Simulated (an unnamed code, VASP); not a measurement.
Ge in VASP and in the unnamed code

INCAR

```
PREC     = Accurate       # precision mode
ENCUT    = 520            # plane-wave cutoff, eV
EDIFF    = 1E-6           # SCF threshold, eV
ISMEAR   = 0              # smearing method
SIGMA    = 0.15           # smearing width, eV
LREAL    = F              # projectors in reciprocal space
LASPH    = T              # aspherical terms in the spheres
NELM     = 80             # most SCF steps
ALGO     = Normal         # electronic algorithm
ISIF     = 2              # what is computed and relaxed
LWAVE    = F              # write WAVECAR
LCHARG   = T              # write CHGCAR
GGA      = PE             # functional
LELF     = T              # ELF
LVHAR    = T            
NBANDS   = 21             # bands
```

File KPOINTS:

```
Automatic mesh
0
Gamma
  16 16 16
```

Contents of POSCAR:

```
Ge
1.0
    0.0000000000      2.8675250898      2.7528240862
    2.8675250898      0.0000000000      2.7528240862
    2.8675250898      2.8675250898      0.0000000000
Ge
2
Direct
    0.5000000000      0.5000000000      0.5000000000
    0.7500000000      0.7500000000      0.7500000000
```

Input for the unnamed code:

```yaml
crystal:
  lattice:
    - [0.0, 2.8675250898, 2.7528240862]
    - [2.8675250898, 0.0, 2.7528240862]
    - [2.8675250898, 2.8675250898, 0.0]
  atoms:
    - { symbol: Ge, position: [0.5, 0.5, 0.5] }
    - { symbol: Ge, position: [0.75, 0.75, 0.75] }
basis:
  ecutwfc: 420
kpoints:
  mp_grid: { grid: [16, 16, 16] }
hamiltonian:
  xc: pbe
scf:
  occupations: { method: gaussian, width: 0.15 }
output:
  forces: true
  stress: true
  eigenvalues: true
```

Alike in both runs: task single point; functional PBE; k mesh 16 × 16 × 16; occupations gaussian, width 0.15 eV; no spin polarisation.

```csv
,VASP,unnamed code
version,VASP 6.6.1,unnamed code
potentials or method,"VASP PAW PBE potentials, release 64 (Ge_d)","scalar-relativistic, plane waves, PAW"
plane-wave cutoff (eV),520,420
valence electrons in the cell,28,28
```

VASP gave:

| Item | Value |
| --- | --- |
| gap on the k mesh at the Fermi level (eV) | 0.13 |
| least direct gap on the mesh (eV) | 0.18 |
| pressure (GPa) | 3.6 |
| traceless stress, the component that is largest in VASP (GPa) | 1.77 |

Problem. What did the unnamed code give for the same quantities?

Solution. gap on the k mesh at the Fermi level (eV): 0.14; least direct gap on the mesh (eV): 0.19; pressure (GPa): 3.7; traceless stress, the component that is largest in VASP (GPa): 1.77.

With one functional, cell and mesh, what is left measures potentials, basis and numerics.

Time and hardware:

|  | VASP | unnamed code |
| --- | --- | --- |
| wall time | not given | 10 s |
| run on | 1 core | 1 thread |
| processor | Intel Xeon Platinum 8488C (Sapphire Rapids) | Intel Xeon Platinum 8488C (Sapphire Rapids) |
| launch command | `mpirun -np 1 vasp_std > vasp.out` | `dft run input.yaml --threads 1 --pin off --max-ram 2560MiB --backend cpu --events-out ev --progress --plain --runs-dir out` |

Each run was timed once on a host shared with other jobs, which can slow it. A run may also have computed things that aren't shown. The unnamed code was a development build.
